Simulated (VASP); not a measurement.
Write the native input for VASP 6.6.1 that does the following.

- Task: single point
- Functional: PBE
- Dispersion: D3(BJ)
- Potentials or basis: VASP PAW PBE potentials, release 64 (In_d, As, H)
- Cutoff: 400 eV
- k mesh: 6 × 6 × 1
- Occupations: gaussian, width 0.05 eV
- Spin: no spin polarisation
- Dipole correction: yes
- Further INCAR settings: ALGO = Normal; EDIFF = 1e-06; NBANDS = 18; NELMDL = -8

The structure of InAsH2 lies in POSCAR:

```
InAsH2
1.0
    4.3353547912      0.0000000000      0.0000000000
   -2.1676773956      3.7545273836      0.0000000000
    0.0000000000      0.0000000000     18.6695326066
In As H
1 1 2
Direct
    0.3333333333      0.6666666667      0.2501151317
    0.6666666667      0.3333333333      0.2142528195
   -0.1332070910      0.0000000000      0.3893794644
    0.1332070910      0.0000000000      0.3893794644
```

The input as run:

INCAR

```
PREC = Accurate
ENCUT = 400
EDIFF = 1E-6
ISMEAR = 0
SIGMA = 0.05
LREAL = F
LASPH = T
NELM = 120
ALGO = Normal
ISIF = 2
LWAVE = F
LCHARG = F
LDIPOL = T
IDIPOL = 3
DIPOL = 0.5 0.5 0.311
GGA = PE
IVDW = 12
NBANDS = 18
GGA_COMPAT = F
NELMDL = -8
```

KPOINTS

```
regular mesh
0
Gamma
  6 6 1
```

Potentials or basis: VASP PAW PBE potentials, release 64 (In_d, As, H).

Launch:

```bash
$ cat potpaw_PBE.64/In_d/POTCAR potpaw_PBE.64/As/POTCAR potpaw_PBE.64/H/POTCAR > POTCAR
$ mpirun -np 1 vasp_std > vasp.out
```

It gave:

```yaml
Largest_force: 4.457 eV/Å
Band_gap_on_the_k_mesh: 0.85 eV
Dispersion_energy_per_atom: -0.096 eV
```

Caveat: spin-orbit coupling is left out, which moves the levels of the heavy elements.

It took 97 s on 1 thread of Intel(R) Xeon(R) Processor (Emerald Rapids), with other jobs on the host, peak memory 0.33 GiB.
